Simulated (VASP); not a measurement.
Here is a VASP 6.6.1 calculation.

The input INCAR:

```
SYSTEM = CuO
PREC = Accurate ; ENCUT = 520
EDIFF = 1E-6 ; ISMEAR = 0
SIGMA = 0.05 ; LREAL = .False.
LASPH = .True. ; NELM = 100
ALGO = Normal ; ISIF = 2
LWAVE = .False. ; LCHARG = .False.
GGA = PE ; NBANDS = 25
```

KPOINTS

```
regular mesh
0
Gamma
  12 12 8
  0 0 0
```

The input POSCAR:

```
CuO
1.0
    2.1166707913     -2.1216469132      0.1659856313
    2.1166707913      2.1216469132      0.1659856313
   -0.4043181598      0.0000000000      5.1541549857
Cu O
2 2
Direct
    0.0000000000      0.5000000000      0.0000000000
    0.5000000000      0.0000000000      0.5000000000
    0.5000052524      0.4999947476      0.2500000000
    0.4999947476      0.5000052524      0.7500000000
```

Potentials or basis: VASP PAW PBE potentials, release 64 (Cu, O).

The run is started by

```bash
$ cat potpaw_PBE.64/Cu/POTCAR potpaw_PBE.64/O/POTCAR > POTCAR
$ mpirun -np 1 vasp_std > vasp.out
```

(1) Estimate the band gap on the k mesh.

(2) Predict the pressure.

## Answers

(1) zero (bands 17 and 18 overlap by 1.19 eV).

(2) -4.3 GPa.

Caveat: the cell stands under tension; semilocal functionals often make such compounds metallic where correlation or magnetic order opens a gap, which also shifts bond lengths.

Cost: the PBE single point behind this (4 atoms in its input) needed 4 min of wall time on one MPI rank of Intel Xeon 6975P-C (Granite Rapids). The host was shared with other jobs, which can slow a run.
